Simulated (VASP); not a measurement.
# SnSe2 in VASP: notebook

The runs below take SnSe2 through relaxation of cell and atoms, with PBE, PBEsol, r2SCAN.

Everything below comes from runs of VASP 6.6.1. Logs are shortened: lines on timing, memory, paths and dates and some standing lists are left out, and cuts for length are marked.

**1. The cell of the first run**

The cell holds a slab with vacuum, 3 atoms: a = 3.447 Å, b = 3.447 Å, c = 18.000 Å, α = 90.00°, β = 90.00°, γ = 120.00°.

**2. Relaxation of cell and atoms, PBE**

Contents of INCAR:

```
PREC = Accurate
ENCUT = 500
EDIFF = 1E-7
ISMEAR = -1
SIGMA = 0.02
LREAL = False
LASPH = True
NELM = 120
ALGO = Normal
ISIF = 3
LWAVE = False
LCHARG = False
LDIPOL = True
IDIPOL = 3
DIPOL = 0.5 0.5 0.500
GGA = PE
IBRION = 2
NSW = 80
EDIFFG = -0.005
GGA_COMPAT = False
NELMIN = 4
NELMDL = -8
LATTICE_CONSTRAINTS = .TRUE. .TRUE. .FALSE.
```

Contents of KPOINTS:

```
Automatic mesh
0
Gamma
  12 12 1
```

Contents of POSCAR:

```
SnSe2
1.0
    3.4473934100      0.0000000000      0.0000000000
   -1.7236967050      2.9855302699      0.0000000000
    0.0000000000      0.0000000000     18.0000000000
Sn Se
1 2
Direct
    0.3333333333      0.6666666667      0.5000000000
    0.6666666667      0.3333333333      0.5934988589
    0.6666666667      0.3333333333      0.4065011411
```

Potentials or basis: VASP PAW PBE potentials, release 64 (Sn_d, Se).

The run is started by

```bash
$ cat potpaw_PBE.64/Sn_d/POTCAR potpaw_PBE.64/Se/POTCAR > POTCAR
$ mpirun -np 1 vasp_std > vasp.out
```

OUTCAR:

```text
PREC = Accurate
   ENCUT = 500
   EDIFF = 1E-7
   ISMEAR = -1
   LREAL = False
   LASPH = True
   NELM = 120
   ISIF = 3
   GGA = PE
   IBRION = 2
   NSW = 80
   EDIFFG = -0.005
   NELMIN = 4
   NELMDL = -8

 ion  position               nearest neighbor table
   1  0.333  0.667  0.500-   2 2.61   3 2.61   2 2.61   3 2.61   2 2.61   3 2.61
   2  0.667  0.333  0.593-   1 2.61   1 2.61   1 2.61
   3  0.667  0.333  0.407-   1 2.61   1 2.61   1 2.61

  LATTYP: Found a hexagonal cell.
 ALAT       =     3.4473934100
 C/A-ratio  =     5.2213361979

  Lattice vectors:

 A1 = (   3.4473934100,   0.0000000000,   0.0000000000)
 A2 = (  -1.7236967050,   2.9855302699,   0.0000000000)
 A3 = (   0.0000000000,   0.0000000000,  18.0000000000)

Analysis of symmetry for initial positions (statically):
=====================================================================
 Subroutine PRICEL returns:
 Original cell was already a primitive cell.

 Routine SETGRP: Setting up the symmetry group for a
 hexagonal supercell.

 Subroutine GETGRP returns: Found 12 space group operations
 (whereof 12 operations were pure point group operations)
 out of a pool of 24 trial point group operations.

The static configuration has the point symmetry D_3h.

Analysis of symmetry for dynamics (positions and initial velocities):
=====================================================================
 Subroutine PRICEL returns:
 Original cell was already a primitive cell.

 Routine SETGRP: Setting up the symmetry group for a
 hexagonal supercell.

 Subroutine GETGRP returns: Found 12 space group operations
 (whereof 12 operations were pure point group operations)
 out of a pool of 24 trial point group operations.

The dynamic configuration has the point symmetry D_3h.

 Subroutine INISYM returns: Found 12 space group operations
 (whereof 12 operations are pure point group operations),
 and found     1 'primitive' translations

----------------------------------------------------------------------------------------

                                     Primitive cell

  volume of cell :     185.2614

  direct lattice vectors                    reciprocal lattice vectors
     3.447393410  0.000000000  0.000000000     0.290074233  0.167474437  0.000000000
    -1.723696705  2.985530270  0.000000000     0.000000000  0.334948873  0.000000000
     0.000000000  0.000000000 18.000000000     0.000000000  0.000000000  0.055555556

  length of vectors
     3.447393410  3.447393410 18.000000000     0.334948873  0.334948873  0.055555556

  position of ions in fractional coordinates (direct lattice)
     0.333333333  0.666666667  0.500000000
     0.666666667  0.333333333  0.593498859
     0.666666667  0.333333333  0.406501141

  ion indices of the primitive-cell ions
   primitive index   ion index
                 1           1
                 2           2
                 3           3

----------------------------------------------------------------------------------------

 KPOINTS: Automatic mesh

Automatic generation of k-mesh.
 Grid dimensions read from file:
 generate k-points for:   12   12    1

 Generating k-lattice:

  Cartesian coordinates                     Fractional coordinates (reciprocal lattice)
     0.024172853  0.013956203  0.000000000     0.083333333  0.000000000  0.000000000
     0.000000000  0.027912406  0.000000000     0.000000000  0.083333333  0.000000000
     0.000000000  0.000000000  0.055555556     0.000000000  0.000000000  1.000000000

  Length of vectors
     0.027912406  0.027912406  0.055555556

  Shift w.r.t. Gamma in fractional coordinates (k-lattice)
     0.000000000  0.000000000  0.000000000

 Subroutine IBZKPT returns following result:
 ===========================================

 Found     19 irreducible k-points:

 Following reciprocal coordinates:
            Coordinates               Weight
  0.000000  0.000000  0.000000      1.000000
  0.083333  0.000000  0.000000      6.000000
  0.166667  0.000000  0.000000      6.000000
  0.250000  0.000000  0.000000      6.000000
  0.333333  0.000000  0.000000      6.000000
  0.416667  0.000000  0.000000      6.000000
[... 11 lines left out ...]
  0.333333  0.250000  0.000000     12.000000
  0.333333  0.333333  0.000000      2.000000
   k-points           NKPTS =     19   k-points in BZ     NKDIM =     19   number of bands    NBANDS=     17
   number of dos      NEDOS =    301   number of ions     NIONS =      3
   total plane-waves  NPLWV = 109760
   dimension x,y,z NGX =    28 NGY =   28 NGZ =  140
   dimension x,y,z NGXF=    56 NGYF=   56 NGZF=  280
   ions per type =               1   2
   NGX,Y,Z   is equivalent  to a cutoff of  13.50, 13.50, 12.93 a.u.
   NGXF,Y,Z  is equivalent  to a cutoff of  27.01, 27.01, 25.86 a.u.
 SYSTEM =  unknown system
   PREC   = accura    normal or accurate (medium, high low for compatibility)
   ISTART =      0    job   : 0-new  1-cont  2-samecut
   ICHARG =      2    charge: 1-file 2-atom 10-const
   ISPIN  =      1    spin polarized calculation?
   LNONCOLLINEAR =      F non collinear calculations
   LSORBIT =      F    spin-orbit coupling
   LASPH  =      T    aspherical Exc in radial PAW
   ENCUT  =  500.0 eV  36.75 Ry    6.06 a.u.   6.29  6.29 32.82*2*pi/ulx,y,z
   NELM   =    120;   NELMIN=  4; NELMDL= -8     # of ELM steps
   EDIFF  = 0.1E-06   stopping-criterion for ELM
   LREAL  =      F    real-space projection
   EDIFFG = -.5E-02   stopping-criterion for IOM
   NSW    =     80    number of steps for IOM
   IBRION =      2    ionic relax: 0-MD 1-quasi-New 2-CG
   NFREE  =      1    steps in history (QN), initial steepest desc. (CG)
   ISIF   =      3    stress and relaxation
   ISYM   =      2    0-nonsym 1-usesym 2-fastsym
   POTIM  = 0.5000    time-step for ionic-motion
   TEBEG  =    0.0;   TEEND  =   0.0 temperature during run
   PSTRESS=    0.0 pullay stress
   NELECT =      26.0000    total number of electrons
   NUPDOWN=      -1.0000    fix difference up-down
   EMIN   =  10.00;   EMAX   =-10.00  energy-range for DOS
   EFERMI =   0.00;   METHOD = LEGACY
   ISMEAR =    -1;   SIGMA  =   0.02  broadening in eV -4-tet -1-fermi 0-gaus
   EFERMI_NEDOS =   21; number of points for ismear=-14 and -15
   IALGO  =     38    algorithm
   IMIX   =      4    mixing-type and parameters
     AMIX     =   0.40;   BMIX     =  1.00
     AMIX_MAG =   1.60;   BMIX_MAG =  1.00
  volume/ion in A,a.u.               =      61.75       416.74
  Fermi-wavevector in a.u.,A,eV,Ry     =   0.850755  1.607693  9.847672  0.723783
  Thomas-Fermi vector in A             =   1.966781
   LORBIT       =      0    0 simple, 1 ext, 2 COOP (PROOUT), +10 PAW based schemes
   GGA     = PE    functional components
   LHFCALC =     F    Hartree Fock is set to
   AEXX    =    0.0000 exact exchange contribution
   IVDW    =     0    specifies the selected vdW correction
   LEPSILON=     F    determine dielectric tensor
   LRPA    =     F    only Hartree local field effects (RPA)
 conjugate gradient relaxation of ions
 non-spin polarized calculation
  energy-cutoff  :      500.00
  volume of cell :      185.26
 maximum number of plane-waves:      4725
 NGX is ok and might be reduce to    28
   NGX = 13   NGY = 13   NGZ = 65

--------------------------------------- Ionic step        1  -------------------------------------------

 number of electron      26.0000000 magnetization

 Free energy of the ion-electron system (eV)
  ---------------------------------------------------
  ext. energy  EPLUGINS =         0.00000000
  ---------------------------------------------------
  free energy    TOTEN  =       -10.18635269 eV

  energy without entropy =      -10.18325600  energy(sigma->0) =      -10.18480435

------------------------ aborting loop because EDIFF is reached ----------------------------------------

  FORCE on cell =-STRESS in cart. coord.  units (eV):
  Direction    XX          YY          ZZ          XY          YZ          ZX
  --------------------------------------------------------------------------------------
  -------------------------------------------------------------------------------------
  Total        9.1878320      9.1878320      5.8142898      0.0000000     -0.0000000     -0.0000000
  in kB       79.4582137     79.4582137     50.2831439      0.0000000     -0.0000000     -0.0000000
  external PRESSURE =      69.7331904 kB  Pullay stress =       0.0000000 kB
[... 170 lines left out ...]
  energy  without entropy=      -11.0716016054  energy(sigma->0) =      -11.07228930

--------------------------------------- Ionic step        6  -------------------------------------------

 number of electron      26.0000001 magnetization

 dipolmoment           0.000000      0.000000      0.000000 electrons x Angstroem

------------------------ aborting loop because EDIFF is reached ----------------------------------------

  FORCE on cell =-STRESS in cart. coord.  units (eV):
  Direction    XX          YY          ZZ          XY          YZ          ZX
  --------------------------------------------------------------------------------------
  -------------------------------------------------------------------------------------
  Total       -0.1178116     -0.1178116     -0.0827362      0.0000000      0.0000000      0.0000000
  in kB       -0.8378359     -0.8378359     -0.5883918      0.0000000      0.0000000      0.0000000
  external PRESSURE =      -0.7546879 kB  Pullay stress =       0.0000000 kB
[... 59 lines left out ...]
  energy  without entropy=      -11.0725019256  energy(sigma->0) =      -11.07309234

--------------------------------------- Ionic step        8  -------------------------------------------

 number of electron      26.0000001 magnetization

 dipolmoment           0.000000      0.000000     -0.000000 electrons x Angstroem

 Free energy of the ion-electron system (eV)
  ---------------------------------------------------
  ext. energy  EPLUGINS =         0.00000000
  ---------------------------------------------------
  free energy    TOTEN  =       -11.07370772 eV

  energy without entropy =      -11.07252729  energy(sigma->0) =      -11.07311751

 E-fermi :  -2.1169     XC(G=0):  -3.9289

 val. band max:       -2.1262386232   @ k =   0.0000   0.0000   0.0000
 cond. band min:      -2.1031391531   @ k =   0.5000   0.0000   0.0000
 fundamental gap:      0.0230994700
 Fermi energy:        -2.1169014697

 k-point     1 :       0.0000    0.0000    0.0000
  band No.  band energies     occupation
      1     -23.8909      2.00000
      2     -23.8909      2.00000
      3     -23.8094      2.00000
      4     -23.8063      2.00000
      5     -23.8063      2.00000
      6     -15.8681      2.00000
[... 9 lines left out ...]
     16       1.9554      0.00000
     17       1.9554      0.00000
[... 345 lines left out ...]
      3     -23.8444      2.00000
      4     -23.8254      2.00000
      5     -23.7793      2.00000
      6     -14.3957      2.00000
[... 9 lines left out ...]
     16       3.5463      0.00000
     17       3.6596      0.00000

------------------------ aborting loop because EDIFF is reached ----------------------------------------

 vacuum level on the upper side and lower side of the slab       (xc-potential included)        -0.103        -0.103

  FORCE on cell =-STRESS in cart. coord.  units (eV):
  Direction    XX          YY          ZZ          XY          YZ          ZX
  --------------------------------------------------------------------------------------
  -------------------------------------------------------------------------------------
  Total       -0.0003018     -0.0003018     -0.0004385      0.0000000      0.0000000      0.0000000
  in kB       -0.0021532     -0.0021532     -0.0031279      0.0000000      0.0000000      0.0000000
  external PRESSURE =      -0.0024781 kB  Pullay stress =       0.0000000 kB

 VOLUME and BASIS-vectors are now :
 -----------------------------------------------------------------------------
  energy-cutoff  :      500.00
  volume of cell :      224.60
      direct lattice vectors                 reciprocal lattice vectors
     3.795819142  0.000000000  0.000000000     0.263447747  0.152101627  0.000000000
    -1.897909571  3.287275806  0.000000000     0.000000000  0.304203255  0.000000000
     0.000000000  0.000000000 18.000000000     0.000000000  0.000000000  0.055555556
[... 9 lines left out ...]
  FREE ENERGIE OF THE ION-ELECTRON SYSTEM (eV)
  ---------------------------------------------------
  free  energy   TOTEN  =       -11.0737077220 eV

  energy  without entropy=      -11.0725272884  energy(sigma->0) =      -11.07311751

 reached required accuracy - stopping structural energy minimisation

 vacuum level on the upper side and lower side of the slab         3.430         3.430
```

Wall time 9.8 min (1 thread of Intel Xeon Platinum 8259CL at 2.50GHz (Skylake/Cascade Lake), shared host); peak memory 0.36 GiB.

Results:

* Free energy: -11.0737 eV
* Relaxed cell: a = 3.796 Å, b = 3.796 Å, c = 18.000 Å, α = 90.00°, β = 90.00°, γ = 120.00°
* Space group after relaxing (to 0.1 Å): P-6m2 (No. 187)
* Energy gained by relaxing: 295.8 meV/atom
* Ionic steps: 8
* Band gap on the k mesh: 0.02 eV (least direct gap 0.49 eV)

Forces on the atoms (eV/Å):
```
Sn   0.000  0.000  0.000
Se   0.000  0.000  0.003
Se   0.000  0.000 -0.003
```

The path:
```
step  energy change (eV)  largest force (eV/Å)  pressure (GPa)  volume (Å³)
   1              0.0000                1.7307            6.97       185.26
   2             -0.7414                0.5463           -1.65       244.05
   3             -0.8854                0.1223           -0.04       223.32
   4             -0.8853                0.1439           -0.12       224.12
   5             -0.8866                0.0887           -0.10       224.66
   6             -0.8871                0.0213           -0.08       225.29
   7             -0.8873                0.0108            0.03       224.37
   8             -0.8874                0.0027            0.00       224.60
```

Final structure:
```
Sn Se
1.0
     3.79582    0.00000    0.00000
    -1.89791    3.28728    0.00000
     0.00000    0.00000   18.00000
Sn Se
1 2
Direct
  0.33333 0.66667 0.50000
  0.66667 0.33333 0.59585
  0.66667 0.33333 0.40415
```

Caveat: the volume moved by over 15 % at a fixed basis, so the end points are rough; the relaxation moved the vacuum too, so the length across it says nothing of the material; semilocal functionals underestimate gaps, and a narrow one can read as zero; spin-orbit coupling is left out, which moves the levels of the heavy elements.

(Part 1 of 2 ends here.)

The gap in the log of VASP goes by the Fermi energy; the results here count the filled bands.